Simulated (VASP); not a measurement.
# Co in VASP: a series of runs

Runs on Co. Level: revPBE. Tasks: single point.

Everything below comes from runs of VASP 6.6.1. Logs are shortened: lines on timing, memory, paths and dates and some standing lists are left out, and cuts for length are marked.

## 1. The cell of the first run

The typed cell holds 2 atoms: a = 3.808 Å, b = 3.808 Å, c = 3.356 Å, α = 102.65°, β = 102.65°, γ = 143.81°.

## 2. Single point, revPBE (volume scaled by 0.92)

File INCAR:

```
ALGO = Normal
EDIFF = 1E-6
ENCUT = 520
GGA = RE
ISIF = 2
ISMEAR = -1
LASPH = T
LCHARG = F
LREAL = F
LWAVE = F
NBANDS = 16
NELM = 80
PREC = Accurate
SIGMA = 0.1
```

File KPOINTS:

```
k-points
0
Gamma
  21 21 14
```

File POSCAR:

```
Co
1.0
   -2.7373426765      2.3822686536      1.1559066899
    2.3822686536     -2.7373426765      1.1559066899
    1.9999196451      1.9999196451     -1.8062254132
Co
2
Direct
    0.9886644562      0.0113355438      1.0000000000
    0.7613355438      0.2386644562      0.5000000000
```

Potentials or basis: VASP PAW PBE potentials, release 64 (Co).

The run is started by

```bash
$ cat potpaw_PBE.64/Co/POTCAR > POTCAR
$ mpirun -np 1 vasp_std > vasp.out
```

OUTCAR:

```text
EDIFF = 1E-6
   ENCUT = 520
   GGA = RE
   ISIF = 2
   ISMEAR = -1
   LASPH = T
   LREAL = F
   NELM = 80
   PREC = Accurate

 ion  position               nearest neighbor table
   1  0.989  0.011  0.000-   2 2.31   2 2.31   2 2.35   2 2.35   2 2.35   2 2.35
   2  0.761  0.239  0.500-   1 2.31   1 2.31   1 2.35   1 2.35   1 2.35   1 2.35

  Warning from LATTYP: Got some problem with cell dimensions!
  Tried to take original basis but could not verify dimensions!
  LATTYP: Found a base centered monoclinic cell.
 ALAT       =     2.3657210796
 B/A-ratio  =     3.0604722761
 C/A-ratio  =     1.0062358508
 COS(beta)  =    -0.0001316020

  Lattice vectors:

 A1 = (   2.7373426765,  -2.3822686536,  -1.1559066899)
 A2 = (  -2.3822686536,   2.7373426765,  -1.1559066899)
 A3 = (   1.6448456222,   1.6448456222,   0.5055879666)

Analysis of symmetry for initial positions (statically):
=====================================================================
 Subroutine PRICEL returns:
 Original cell was already a primitive cell.

 Routine SETGRP: Setting up the symmetry group for a
 base centered monoclinic supercell.

 Subroutine GETGRP returns: Found  4 space group operations
 (whereof  2 operations were pure point group operations)
 out of a pool of  4 trial point group operations.

The static configuration has the point symmetry C_2 .
 The point group associated with its full space group is C_2h.

Analysis of symmetry for dynamics (positions and initial velocities):
=====================================================================
 Subroutine PRICEL returns:
 Original cell was already a primitive cell.

 Routine SETGRP: Setting up the symmetry group for a
 base centered monoclinic supercell.

 Subroutine GETGRP returns: Found  4 space group operations
 (whereof  2 operations were pure point group operations)
 out of a pool of  4 trial point group operations.

The dynamic configuration has the point symmetry C_2 .
 The point group associated with its full space group is C_2h.

 Subroutine INISYM returns: Found  4 space group operations
 (whereof  2 operations are pure point group operations),
 and found     1 'primitive' translations

----------------------------------------------------------------------------------------

                                     Primitive cell

  volume of cell :      20.3868

  direct lattice vectors                    reciprocal lattice vectors
    -2.737342676  2.382268654  1.155906690     0.129129567  0.324456895  0.502227723
     2.382268654 -2.737342676  1.155906690     0.324456895  0.129129567  0.502227723
     1.999919645  1.999919645 -1.806225413     0.290275855  0.290275855  0.089167592

  length of vectors
     3.808460206  3.808460206  3.355861650     0.611702058  0.611702058  0.420084519

  position of ions in fractional coordinates (direct lattice)
     0.988664456  0.011335544  0.000000000
     0.761335544  0.238664456  0.500000000

  ion indices of the primitive-cell ions
   primitive index   ion index
                 1           1
                 2           2

----------------------------------------------------------------------------------------

 KPOINTS: k-points

Automatic generation of k-mesh.
 Grid dimensions read from file:
 generate k-points for:   21   21   14

 Generating k-lattice:

  Cartesian coordinates                     Fractional coordinates (reciprocal lattice)
     0.006149027  0.015450328  0.023915606     0.047619048 -0.000000000  0.000000000
     0.015450328  0.006149027  0.023915606    -0.000000000  0.047619048  0.000000000
     0.020733990  0.020733990  0.006369114    -0.000000000 -0.000000000  0.071428571

  Length of vectors
     0.029128669  0.029128669  0.030006037

  Shift w.r.t. Gamma in fractional coordinates (k-lattice)
     0.000000000  0.000000000  0.000000000

 Subroutine IBZKPT returns following result:
 ===========================================

 Found   1628 irreducible k-points:

 Following reciprocal coordinates:
            Coordinates               Weight
  0.000000  0.000000  0.000000      1.000000
  0.047619  0.000000  0.000000      4.000000
  0.095238 -0.000000  0.000000      4.000000
  0.142857 -0.000000  0.000000      4.000000
  0.190476 -0.000000  0.000000      4.000000
  0.238095  0.000000  0.000000      4.000000
[... 16 lines left out ...]
 -0.428571  0.047619 -0.000000      4.000000
 -0.380952  0.047619 -0.000000      4.000000
 [... further k-points ...]
   k-points           NKPTS =   1628   k-points in BZ     NKDIM =   1628   number of bands    NBANDS=     16
   number of dos      NEDOS =    301   number of ions     NIONS =      2
   total plane-waves  NPLWV =  21952
   dimension x,y,z NGX =    28 NGY =   28 NGZ =   28
   dimension x,y,z NGXF=    56 NGYF=   56 NGZF=   56
   ions per type =               2
   NGX,Y,Z   is equivalent  to a cutoff of  12.22, 12.22, 13.87 a.u.
   NGXF,Y,Z  is equivalent  to a cutoff of  24.44, 24.44, 27.74 a.u.
 SYSTEM =  unknown system
   PREC   = accura    normal or accurate (medium, high low for compatibility)
   ISTART =      0    job   : 0-new  1-cont  2-samecut
   ICHARG =      2    charge: 1-file 2-atom 10-const
   ISPIN  =      1    spin polarized calculation?
   LNONCOLLINEAR =      F non collinear calculations
   LSORBIT =      F    spin-orbit coupling
   LASPH  =      T    aspherical Exc in radial PAW
   ENCUT  =  520.0 eV  38.22 Ry    6.18 a.u.   7.08  7.08  6.24*2*pi/ulx,y,z
   NELM   =     80;   NELMIN=  2; NELMDL= -5     # of ELM steps
   EDIFF  = 0.1E-05   stopping-criterion for ELM
   LREAL  =      F    real-space projection
   EDIFFG = 0.1E-04   stopping-criterion for IOM
   NSW    =      0    number of steps for IOM
   IBRION =     -1    ionic relax: 0-MD 1-quasi-New 2-CG
   NFREE  =      0    steps in history (QN), initial steepest desc. (CG)
   ISIF   =      2    stress and relaxation
   ISYM   =      2    0-nonsym 1-usesym 2-fastsym
   POTIM  = 0.5000    time-step for ionic-motion
   TEBEG  =    0.0;   TEEND  =   0.0 temperature during run
   PSTRESS=    0.0 pullay stress
   NELECT =      18.0000    total number of electrons
   NUPDOWN=      -1.0000    fix difference up-down
   EMIN   =  10.00;   EMAX   =-10.00  energy-range for DOS
   EFERMI =   0.00;   METHOD = LEGACY
   ISMEAR =    -1;   SIGMA  =   0.10  broadening in eV -4-tet -1-fermi 0-gaus
   EFERMI_NEDOS =   21; number of points for ismear=-14 and -15
   IALGO  =     38    algorithm
   IMIX   =      4    mixing-type and parameters
     AMIX     =   0.40;   BMIX     =  1.00
     AMIX_MAG =   1.60;   BMIX_MAG =  1.00
  volume/ion in A,a.u.               =      10.19        68.79
  Fermi-wavevector in a.u.,A,eV,Ry     =   1.570541  2.967893 33.560133  2.466600
  Thomas-Fermi vector in A             =   2.672259
   LORBIT       =      0    0 simple, 1 ext, 2 COOP (PROOUT), +10 PAW based schemes
   GGA     = RE    functional components
   LHFCALC =     F    Hartree Fock is set to
   AEXX    =    0.0000 exact exchange contribution
   IVDW    =     0    specifies the selected vdW correction
   LEPSILON=     F    determine dielectric tensor
   LRPA    =     F    only Hartree local field effects (RPA)
 non-spin polarized calculation
  energy-cutoff  :      520.00
  volume of cell :       20.39
 maximum number of plane-waves:       568
   NGX = 15   NGY = 15   NGZ = 13

 number of electron      17.9999999 magnetization

 Free energy of the ion-electron system (eV)
  ---------------------------------------------------
  ext. energy  EPLUGINS =         0.00000000
  ---------------------------------------------------
  free energy    TOTEN  =       -12.33322256 eV

  energy without entropy =      -12.19183775  energy(sigma->0) =      -12.26253016

 E-fermi :  11.2083     XC(G=0): -13.6646

 val. band max:       11.2082537775   @ k =  -0.1905  -0.4762   0.4286
 cond. band min:      11.2086871078   @ k =   0.0952   0.0476   0.1429
 fundamental gap:      0.0004333303
 Fermi energy:        11.2082766157

 k-point     1 :       0.0000    0.0000    0.0000
  band No.  band energies     occupation
      1       2.0336      2.00000
      2       6.1673      2.00000
      3       7.3700      2.00000
      4       8.3679      2.00000
      5       8.9835      2.00000
      6       9.9305      1.99999
[... 8 lines left out ...]
     15      32.4869      0.00000
     16      33.2801      0.00000

 k-point     2 :       0.0476    0.0000    0.0000
  band No.  band energies     occupation
      1       2.1737      2.00000
      2       6.2448      2.00000
      3       7.4116      2.00000
      4       8.4078      2.00000
      5       8.9806      2.00000
      6       9.9108      2.00000
[... 8 lines left out ...]
     15      31.3805      0.00000
     16      32.0705      0.00000

 k-point     3 :       0.0952   -0.0000    0.0000
  band No.  band energies     occupation
      1       2.5865      2.00000
      2       6.4668      2.00000
      3       7.5279      2.00000
      4       8.5241      2.00000
      5       8.9725      2.00000
      6       9.6355      2.00000
[... 8 lines left out ...]
     15      29.5625      0.00000
     16      30.6315      0.00000

 k-point     4 :       0.1429   -0.0000    0.0000
  band No.  band energies     occupation
      1       3.2478      2.00000
      2       6.8004      2.00000
      3       7.6880      2.00000
      4       8.6936      2.00000
      5       8.9605      2.00000
      6       9.0780      2.00000
[... 8 lines left out ...]
     15      27.8175      0.00000
     16      29.3593      0.00000

 k-point     5 :       0.1905   -0.0000    0.0000
  band No.  band energies     occupation
      1       4.1064      2.00000
      2       7.1809      2.00000
      3       7.8274      2.00000
      4       8.4845      2.00000
      5       8.8215      2.00000
      6       9.1156      2.00000
[... 8 lines left out ...]
     15      26.3336      0.00000
     16      28.2705      0.00000

 k-point     6 :       0.2381    0.0000    0.0000
  band No.  band energies     occupation
      1       5.0606      2.00000
      2       7.4645      2.00000
      3       7.8387      2.00000
      4       8.1036      2.00000
      5       8.8912      2.00000
      6       9.2688      2.00000
[... 8 lines left out ...]
     15      25.2240      0.00000
     16      27.3770      0.00000

 k-point     7 :       0.2857    0.0000    0.0000
  band No.  band energies     occupation
      1       5.9206      2.00000
      2       7.4434      2.00000
      3       7.6088      2.00000
      4       8.0303      2.00000
      5       9.0607      2.00000
      6       9.3385      2.00000
[... 8 lines left out ...]
     15      24.9837      0.00000
     16      26.7582      0.00000

 k-point     8 :       0.3333    0.0000   -0.0000
  band No.  band energies     occupation
      1       6.4487      2.00000
      2       7.2271      2.00000
      3       7.3943      2.00000
      4       7.8931      2.00000
      5       9.3778      2.00000
      6       9.4508      2.00000
[... 8 lines left out ...]
     15      25.3090      0.00000
     16      27.0335      0.00000

 k-point     9 :       0.3810   -0.0000    0.0000
  band No.  band energies     occupation
      1       6.6091      2.00000
      2       6.9625      2.00000
      3       7.2759      2.00000
      4       7.6925      2.00000
      5       9.6010      2.00000
      6       9.6700      2.00000
[... 8 lines left out ...]
     15      24.9623      0.00000
     16      26.6253      0.00000
[... 172 lines left out ...]
 k-point    19 :       0.3810    0.0476    0.0000
  band No.  band energies     occupation
      1       6.5410      2.00000
      2       6.6855      2.00000
      3       7.3147      2.00000
      4       7.5570      2.00000
      5       9.6241      2.00000
      6       9.8019      2.00000
[... 8 lines left out ...]
     15      24.2967      0.00000
     16      25.1401      0.00000

 k-point    20 :       0.4286    0.0476    0.0000
  band No.  band energies     occupation
      1       6.5419      2.00000
      2       6.5694      2.00000
      3       7.3108      2.00000
      4       7.3947      2.00000
      5       9.7701      2.00000
      6       9.8391      2.00000
[... 8 lines left out ...]
     15      23.8986      0.00000
     16      24.4099      0.00000

 k-point    21 :       0.4762    0.0476    0.0000
  band No.  band energies     occupation
      1       6.5780      2.00000
      2       6.5913      2.00000
      3       7.2800      2.00000
      4       7.3655      2.00000
      5       9.7972      2.00000
      6       9.8640      2.00000
[... 8 lines left out ...]
     15      23.8460      0.00000
     16      24.2718      0.00000

 k-point    22 :      -0.4762    0.0476   -0.0000
  band No.  band energies     occupation
      1       6.6485      2.00000
      2       6.7393      2.00000
      3       7.2276      2.00000
      4       7.4840      2.00000
      5       9.7038      2.00000
      6       9.8646      2.00000
[... 8 lines left out ...]
     15      24.4842      0.00000
     16      24.8053      0.00000

 k-point    23 :      -0.4286    0.0476   -0.0000
  band No.  band energies     occupation
      1       6.6804      2.00000
      2       6.9940      2.00000
      3       7.2439      2.00000
      4       7.6596      2.00000
      5       9.5669      2.00000
      6       9.7540      2.00000
[... 8 lines left out ...]
     15      25.0706      0.00000
     16      26.5305      0.00000

 k-point    24 :      -0.3810    0.0476   -0.0000
  band No.  band energies     occupation
      1       6.5299      2.00000
      2       7.2893      2.00000
      3       7.3431      2.00000
      4       7.8669      2.00000
      5       9.3467      2.00000
      6       9.5682      2.00000
[... 8 lines left out ...]
     15      25.6489      0.00000
     16      27.8013      0.00000

 [... further k-points ...]

------------------------ aborting loop because EDIFF is reached ----------------------------------------

  FORCE on cell =-STRESS in cart. coord.  units (eV):
  Direction    XX          YY          ZZ          XY          YZ          ZX
  --------------------------------------------------------------------------------------
  -------------------------------------------------------------------------------------
  Total        2.7429997      2.7429997      2.3746801     -0.0090009      0.0572502      0.0572503
  in kB      215.5695817    215.5695817    186.6237175     -0.7073695      4.4992388      4.4992396
  external PRESSURE =     205.9209603 kB  Pullay stress =       0.0000000 kB

 VOLUME and BASIS-vectors are now :
 -----------------------------------------------------------------------------
  energy-cutoff  :      520.00
  volume of cell :       20.39
      direct lattice vectors                 reciprocal lattice vectors
    -2.737342676  2.382268654  1.155906690     0.129129567  0.324456895  0.502227723
     2.382268654 -2.737342676  1.155906690     0.324456895  0.129129567  0.502227723
     1.999919645  1.999919645 -1.806225413     0.290275855  0.290275855  0.089167592

 POSITION                                       TOTAL-FORCE (eV/Angst)
 -----------------------------------------------------------------------------------
     -2.67931      2.32424      1.15591        -0.160178      0.160178      0.000000
     -0.51551      2.16036      0.25279         0.160178     -0.160178     -0.000000
 -----------------------------------------------------------------------------------
    total drift:                               -0.000000     -0.000000      0.000000

  FREE ENERGIE OF THE ION-ELECTRON SYSTEM (eV)
  ---------------------------------------------------
  free  energy   TOTEN  =       -12.3332225581 eV

  energy  without entropy=      -12.1918377532  energy(sigma->0) =      -12.26253016
```

It took 7.5 min on 1 thread of AMD EPYC 9R14 (Zen 4), shared host; peak memory 0.52 GiB.

Results:

| Quantity | Value |
| --- | --- |
| Free energy | -12.3332 eV |
| Pressure | 20.6 GPa |
| Largest force | 0.227 eV/Å |
| Band gap on the k mesh | zero (band 9 reaches 12.00 eV, above the bottom of band 10 at 10.61 eV) |

Forces on the atoms (eV/Å):
```
Co  -0.160  0.160  0.000
Co   0.160 -0.160  0.000
```

Caveat: the PAW data sets were made with another functional, which shifts forces and pressure a little; the run has no spin polarisation.

(Continued in part 2 of 2.)
